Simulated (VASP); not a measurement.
# SiO2 (I4/mmm) in VASP: vibrations by perturbation theory with PBEsol

Aim: the vibrations by perturbation theory of SiO2 with PBEsol.

Program: VASP 6.6.1. These are calculated values, not measurements. Logs are shortened: lines on timing, memory, paths and dates and some standing lists are left out, and cuts for length are marked.

### Step 1. The cell of the first run

The structure is tetragonal, space group I4/mmm (No. 139). Conventional cell: a = 8.972 Å, b = 8.972 Å, c = 5.251 Å, α = 90.00°, β = 90.00°, γ = 90.00°. Si (site symmetry m2m) has 4 O at 1.61 Å within 2.1 Å. Within 2.1 Å of O (site symmetry 2/m) lie 2 Si at 1.61 Å. O (site symmetry m2m) has 2 Si at 1.61 Å within 2.1 Å.

### Step 2. Vibrations by perturbation theory, PBEsol

Input file INCAR:

```
PREC = Accurate ; ENCUT = 520
EDIFF = 1E-8 ; ISMEAR = 0
SIGMA = 0.01 ; LREAL = False
LASPH = True ; NELM = 60
ALGO = Normal ; ISIF = 2
LWAVE = False ; LCHARG = True
GGA = PS ; NBANDS = 44
IBRION = 8 ; NSW = 1
LEPSILON = True ; KPAR = 4
```

Input file KPOINTS:

```
regular mesh
0
Gamma
  4 4 4
```

Input file POSCAR:

```
SiO2
1.0
   -4.4859167239      4.4859167239      2.6253289834
    4.4859167239     -4.4859167239      2.6253289834
    4.4859167239      4.4859167239     -2.6253289834
Si O
4 8
Direct
    0.1769063890      0.1769063890      0.3538127780
    0.8230936110      0.1769063890      0.0000000000
    0.1769063890      0.8230936110      0.0000000000
    0.8230936110      0.8230936110      0.6461872220
    0.5000000000      0.5000000000      0.5000000000
    0.0000000000      0.5000000000      0.0000000000
    0.5000000000      0.0000000000      0.0000000000
    0.0000000000      0.0000000000      0.5000000000
    0.0000000000      0.2094145022      0.2094145022
    0.7905854978      0.0000000000      0.7905854978
    0.2094145022      0.0000000000      0.2094145022
    0.0000000000      0.7905854978      0.7905854978
```

Potentials or basis: VASP PAW PBE potentials, release 64 (Si, O).

Run with:

```sh
$ cat potpaw_PBE.64/Si/POTCAR potpaw_PBE.64/O/POTCAR > POTCAR
$ mpirun -np 4 vasp_std > vasp.out
```

OUTCAR:

```text
PREC = Accurate
   ENCUT = 520
   EDIFF = 1E-8
   ISMEAR = 0
   LREAL = False
   LASPH = True
   NELM = 60
   ISIF = 2
   GGA = PS
   IBRION = 8
   NSW = 1
   LEPSILON = True

 ion  position               nearest neighbor table
   1  0.177  0.177  0.354-   5 1.61   8 1.61   9 1.61  11 1.61
   2  0.823  0.177  0.000-   6 1.61   7 1.61   9 1.61  10 1.61
   3  0.177  0.823  0.000-   6 1.61   7 1.61  11 1.61  12 1.61
   4  0.823  0.823  0.646-   5 1.61   8 1.61  10 1.61  12 1.61
   5  0.500  0.500  0.500-   1 1.61   4 1.61
   6  0.000  0.500  0.000-   2 1.61   3 1.61
   7  0.500  0.000  0.000-   2 1.61   3 1.61
   8  0.000  0.000  0.500-   1 1.61   4 1.61
   9  0.000  0.209  0.209-   1 1.61   2 1.61
  10  0.791  0.000  0.791-   4 1.61   2 1.61
  11  0.209  0.000  0.209-   1 1.61   3 1.61
  12  0.000  0.791  0.791-   4 1.61   3 1.61

  LATTYP: Found a body centered tetragonal cell.
 ALAT       =     8.9718334478
 C/A-ratio  =     0.5852380115

  Lattice vectors:

 A1 = (  -4.4859167239,   4.4859167239,   2.6253289834)
 A2 = (   4.4859167239,  -4.4859167239,   2.6253289834)
 A3 = (   4.4859167239,   4.4859167239,  -2.6253289834)

Analysis of symmetry for initial positions (statically):
[... 998 lines left out ...]
  5X     6.617398    3.881487    7.673685   -1.892395   -0.639436    0.166705   -1.892395   -0.639436    0.166705    6.617398    3.881487    7.673685  -15.215822  -10.438835  -20.898393    0.751315   -0.101154    0.357429    0.520531    0.093749   -0.157801   -1.379363   -0.118039    0.804653   -0.120239    1.209913    0.405935    3.056906    0.830175    1.700731    3.056906    0.830175    1.700731   -0.120239    1.209913    0.405935
  5Y     3.881487    6.617398    7.673685   -0.639436   -1.892395    0.166705   -0.639436   -1.892395    0.166705    3.881487    6.617398    7.673685  -10.438835  -15.215822  -20.898393    0.093749    0.520531   -0.157801   -0.101154    0.751315    0.357429   -0.118039   -1.379363    0.804653    0.830175    3.056906    1.700731    1.209913   -0.120239    0.405935    1.209913   -0.120239    0.405935    0.830175    3.056906    1.700731
  5Z     8.620022    8.620022   16.393363   -1.136366   -1.136366    0.192600   -1.136366   -1.136366    0.192600    8.620022    8.620022   16.393363  -20.904286  -20.904286  -45.482382    0.359087    0.161390    0.092378    0.161390    0.359087    0.092378   -0.811367   -0.811367    9.055246    0.618256    2.495676    0.767613    2.495676    0.618256    0.767613    2.495676    0.618256    0.767613    0.618256    2.495676    0.767613
  6X    -1.892395    0.639436    0.166705    6.617398   -3.881487    7.673685    6.617398   -3.881487    7.673685   -1.892395    0.639436    0.166705    0.751315    0.101154    0.357429  -15.215822   10.438835  -20.898393   -1.379363    0.118039    0.804653    0.520531   -0.093749   -0.157801   -0.120239   -1.209913    0.405935    3.056906   -0.830175    1.700731    3.056906   -0.830175    1.700731   -0.120239   -1.209913    0.405935
  6Y     0.639436   -1.892395   -0.166705   -3.881487    6.617398   -7.673685   -3.881487    6.617398   -7.673685    0.639436   -1.892395   -0.166705   -0.093749    0.520531    0.157801   10.438835  -15.215822   20.898393    0.118039   -1.379363   -0.804653    0.101154    0.751315   -0.357429   -0.830175    3.056906   -1.700731   -1.209913   -0.120239   -0.405935   -1.209913   -0.120239   -0.405935   -0.830175    3.056906   -1.700731
[... 5 lines left out ...]
  8Y     3.881487    6.617398   -7.673685   -0.639436   -1.892395   -0.166705   -0.639436   -1.892395   -0.166705    3.881487    6.617398   -7.673685   -0.118039   -1.379363   -0.804653   -0.101154    0.751315   -0.357429    0.093749    0.520531    0.157801  -10.438835  -15.215822   20.898393    0.830175    3.056906   -1.700731    1.209913   -0.120239   -0.405935    1.209913   -0.120239   -0.405935    0.830175    3.056906   -1.700731
  8Z    -8.620022   -8.620022   16.393363    1.136366    1.136366    0.192600    1.136366    1.136366    0.192600   -8.620022   -8.620022   16.393363    0.811367    0.811367    9.055246   -0.161390   -0.359087    0.092378   -0.359087   -0.161390    0.092378   20.904286   20.904286  -45.482382   -0.618256   -2.495676    0.767613   -2.495676   -0.618256    0.767613   -2.495676   -0.618256    0.767613   -0.618256   -2.495676    0.767613
  9X     3.372598   -4.352101    0.000000    3.372598    4.352101    0.000000   -1.596479    0.125784    0.000000   -1.596479   -0.125784    0.000000   -0.128951    0.805914    0.604896   -0.128951   -0.805914    0.604896   -0.128951   -0.805914   -0.604896   -0.128951    0.805914   -0.604896   -6.766805   -0.000000    0.000000    1.664483    1.799936    0.000000    1.664483   -1.799936    0.000000    0.401405    0.000000    0.000000
  9Y    -3.699155   24.758418    0.000000    3.699155   24.758418    0.000000    3.783458   -1.279587   -0.000000   -3.783458   -1.279587    0.000000    1.220142    3.052292    2.498685   -1.220142    3.052292   -2.498685   -1.220142    3.052292    2.498685    1.220142    3.052292   -2.498685   -0.000000  -64.132698    0.000000    3.946435    1.642269    0.000000   -3.946435    1.642269    0.000000    0.000000    1.681332    0.000000
  9Z     0.000000    0.000000    2.404657    0.000000    0.000000    2.404657    0.000000    0.000000   -1.388235    0.000000    0.000000   -1.388235    0.405781    1.701815    0.763585    0.405781   -1.701815    0.763585   -0.405781    1.701815    0.763585   -0.405781   -1.701815    0.763585    0.000000    0.000000   -4.567344    0.000000    0.000000   -0.458666    0.000000    0.000000   -0.458666    0.000000    0.000000    0.397492
 10X    -1.279587   -3.783458    0.000000   24.758418    3.699155    0.000000   -1.279587    3.783458    0.000000   24.758418   -3.699155    0.000000    3.052292    1.220142    2.498685    3.052292   -1.220142    2.498685    3.052292   -1.220142   -2.498685    3.052292    1.220142   -2.498685    1.642269    3.946435    0.000000  -64.132698    0.000000    0.000000    1.681332    0.000000    0.000000    1.642269   -3.946435    0.000000
 10Y    -0.125784   -1.596479   -0.000000    4.352101    3.372598    0.000000    0.125784   -1.596479    0.000000   -4.352101    3.372598    0.000000    0.805914   -0.128951    0.604896   -0.805914   -0.128951   -0.604896   -0.805914   -0.128951    0.604896    0.805914   -0.128951   -0.604896    1.799936    1.664483    0.000000    0.000000   -6.766805    0.000000   -0.000000    0.401405    0.000000   -1.799936    1.664483    0.000000
 10Z     0.000000    0.000000   -1.388235   -0.000000   -0.000000    2.404657    0.000000    0.000000   -1.388235   -0.000000    0.000000    2.404657    1.701815    0.405781    0.763585    1.701815   -0.405781    0.763585   -1.701815    0.405781    0.763585   -1.701815   -0.405781    0.763585    0.000000   -0.000000   -0.458666   -0.000000    0.000000   -4.567344   -0.000000   -0.000000    0.397492    0.000000    0.000000   -0.458666
 11X    24.758418   -3.699155    0.000000   -1.279587    3.783458    0.000000   24.758418    3.699155    0.000000   -1.279587   -3.783458    0.000000    3.052292    1.220142    2.498685    3.052292   -1.220142    2.498685    3.052292   -1.220142   -2.498685    3.052292    1.220142   -2.498685    1.642269   -3.946435    0.000000    1.681332    0.000000    0.000000  -64.132698    0.000000    0.000000    1.642269    3.946435    0.000000
 11Y    -4.352101    3.372598    0.000000    0.125784   -1.596479    0.000000    4.352101    3.372598    0.000000   -0.125784   -1.596479   -0.000000    0.805914   -0.128951    0.604896   -0.805914   -0.128951   -0.604896   -0.805914   -0.128951    0.604896    0.805914   -0.128951   -0.604896   -1.799936    1.664483    0.000000   -0.000000    0.401405    0.000000    0.000000   -6.766805    0.000000    1.799936    1.664483    0.000000
 11Z    -0.000000    0.000000    2.404657    0.000000    0.000000   -1.388235   -0.000000   -0.000000    2.404657    0.000000    0.000000   -1.388235    1.701815    0.405781    0.763585    1.701815   -0.405781    0.763585   -1.701815    0.405781    0.763585   -1.701815   -0.405781    0.763585    0.000000    0.000000   -0.458666   -0.000000   -0.000000    0.397492   -0.000000    0.000000   -4.567344    0.000000   -0.000000   -0.458666
 12X    -1.596479   -0.125784    0.000000   -1.596479    0.125784    0.000000    3.372598    4.352101    0.000000    3.372598   -4.352101    0.000000   -0.128951    0.805914    0.604896   -0.128951   -0.805914    0.604896   -0.128951   -0.805914   -0.604896   -0.128951    0.805914   -0.604896    0.401405    0.000000    0.000000    1.664483   -1.799936    0.000000    1.664483    1.799936    0.000000   -6.766805   -0.000000    0.000000
 12Y    -3.783458   -1.279587    0.000000    3.783458   -1.279587   -0.000000    3.699155   24.758418    0.000000   -3.699155   24.758418    0.000000    1.220142    3.052292    2.498685   -1.220142    3.052292   -2.498685   -1.220142    3.052292    2.498685    1.220142    3.052292   -2.498685    0.000000    1.681332    0.000000   -3.946435    1.642269    0.000000    3.946435    1.642269    0.000000   -0.000000  -64.132698    0.000000
 12Z     0.000000    0.000000   -1.388235    0.000000    0.000000   -1.388235    0.000000    0.000000    2.404657    0.000000    0.000000    2.404657    0.405781    1.701815    0.763585    0.405781   -1.701815    0.763585   -0.405781    1.701815    0.763585   -0.405781   -1.701815    0.763585    0.000000    0.000000    0.397492    0.000000    0.000000   -0.458666    0.000000    0.000000   -0.458666    0.000000    0.000000   -4.567344

 Eigenvectors and eigenvalues of the dynamical matrix
   1 f  =   36.812981 THz   231.302783 2PiTHz 1227.948881 cm-1   152.246189 meV
   2 f  =   36.812981 THz   231.302783 2PiTHz 1227.948881 cm-1   152.246189 meV
   3 f  =   36.534373 THz   229.552234 2PiTHz 1218.655500 cm-1   151.093957 meV
   4 f  =   33.951134 THz   213.321268 2PiTHz 1132.487937 cm-1   140.410546 meV
   5 f  =   33.910712 THz   213.067290 2PiTHz 1131.139610 cm-1   140.243375 meV
   6 f  =   33.295148 THz   209.199586 2PiTHz 1110.606596 cm-1   137.697607 meV
[... 23 lines left out ...]
  30 f  =    2.458969 THz    15.450161 2PiTHz   82.022394 cm-1    10.169476 meV
  31 f  =    0.037889 THz     0.238063 2PiTHz    1.263837 cm-1     0.156696 meV
  32 f/i=    0.031054 THz     0.195116 2PiTHz    1.035841 cm-1     0.128428 meV
  33 f/i=    0.031054 THz     0.195116 2PiTHz    1.035841 cm-1     0.128428 meV
  34 f/i=    1.570227 THz     9.866025 2PiTHz   52.377125 cm-1     6.493933 meV
  35 f/i=    2.139241 THz    13.441248 2PiTHz   71.357399 cm-1     8.847186 meV
  36 f/i=    2.410553 THz    15.145953 2PiTHz   80.407401 cm-1     9.969243 meV

 MACROSCOPIC STATIC DIELECTRIC TENSOR IONIC CONTRIBUTION
 ------------------------------------------------------
           1.592789    -0.000000     0.000000
          -0.000000     1.592789     0.000000
           0.000000     0.000000     1.571486
 ------------------------------------------------------

 ELASTIC MODULI CONTR FROM IONIC RELAXATION (kBar)
 Direction    XX          YY          ZZ          XY          YZ          ZX
 --------------------------------------------------------------------------------
 XX       -2089.9409   1179.9256    406.7440      0.0000      0.0000      0.0000
 YY        1179.9256  -2089.9409    406.7440      0.0000     -0.0000     -0.0000
 ZZ         406.7440    406.7440   -696.2813     -0.0000     -0.0000     -0.0000
 XY           0.0000      0.0000     -0.0000   -215.8646      0.0000      0.0000
 YZ           0.0000     -0.0000     -0.0000      0.0000   -406.8599     -0.0000
 ZX           0.0000     -0.0000     -0.0000      0.0000     -0.0000   -408.3742
 --------------------------------------------------------------------------------

 PIEZOELECTRIC TENSOR IONIC CONTR  for field in x, y, z        (C/m^2)
          XX          YY          ZZ          XY          YZ          ZX
  --------------------------------------------------------------------------------
  x    -0.00000     0.00000    -0.00000     0.00000     0.00000     0.00000
  y    -0.00000     0.00000    -0.00000    -0.00000     0.00000    -0.00000
  z    -0.00000     0.00000     0.00000     0.00000     0.00000     0.00000
```

Wall time 35 min (4 MPI ranks of Intel Xeon Platinum 8488C (Sapphire Rapids), shared host); peak memory 1.1 GiB.

Results:

```yaml
Electronic_dielectric_tensor_diagonal: 2.04, 2.04, 2.05
Born_charges_mean_of_the_diagonal: Si +3.40; O -1.73, -1.67 (each value once) e
Highest_phonon_frequency_at_Γ_LO-TO_splitting_left_out: 1228 cm⁻¹
Most_unstable_mode: 80i cm⁻¹
```

Phonon frequencies in cm⁻¹ (negative: imaginary):
```
              q point                                                                                                                                         frequencies
(0.000, 0.000, 0.000)  -80 -71 -52 -1 -1 1 82 246 269 269 273 273 307 319 319 324 346 407 407 413 427 536 673 673 753 753 762 762 1110 1110 1111 1131 1132 1219 1228 1228
```

Electronic dielectric tensor:
```
2.04 0.00 0.00
0.00 2.04 0.00
0.00 0.00 2.05
```

Born effective charge tensors (e):
atom 1, Si
```
3.38 0.31 0.00
0.31 3.38 0.00
0.00 0.00 3.43
```
atom 2, Si
```
 3.38 -0.31  0.00
-0.31  3.38  0.00
 0.00  0.00  3.43
```
atom 3, Si
```
 3.38 -0.31  0.00
-0.31  3.38  0.00
 0.00  0.00  3.43
```
atom 4, Si
```
3.38 0.31 0.00
0.31 3.38 0.00
0.00 0.00 3.43
```
atom 5, O
```
-1.36 -0.46 -0.76
-0.46 -1.36 -0.76
-0.73 -0.73 -2.45
```
atom 6, O
```
-1.36  0.46 -0.76
 0.46 -1.36  0.76
-0.73  0.73 -2.45
```
atom 7, O
```
-1.36  0.46  0.76
 0.46 -1.36 -0.76
 0.73 -0.73 -2.45
```
atom 8, O
```
-1.36 -0.46  0.76
-0.46 -1.36  0.76
 0.73  0.73 -2.45
```
atom 9, O
```
-1.06  0.00  0.00
 0.00 -2.98  0.00
 0.00  0.00 -0.98
```
atom 10, O
```
-2.98  0.00  0.00
 0.00 -1.06  0.00
 0.00  0.00 -0.98
```
atom 11, O
```
-2.98  0.00  0.00
 0.00 -1.06  0.00
 0.00  0.00 -0.98
```
atom 12, O
```
-1.06  0.00  0.00
 0.00 -2.98  0.00
 0.00  0.00 -0.98
```

Caveat: some modes are imaginary.
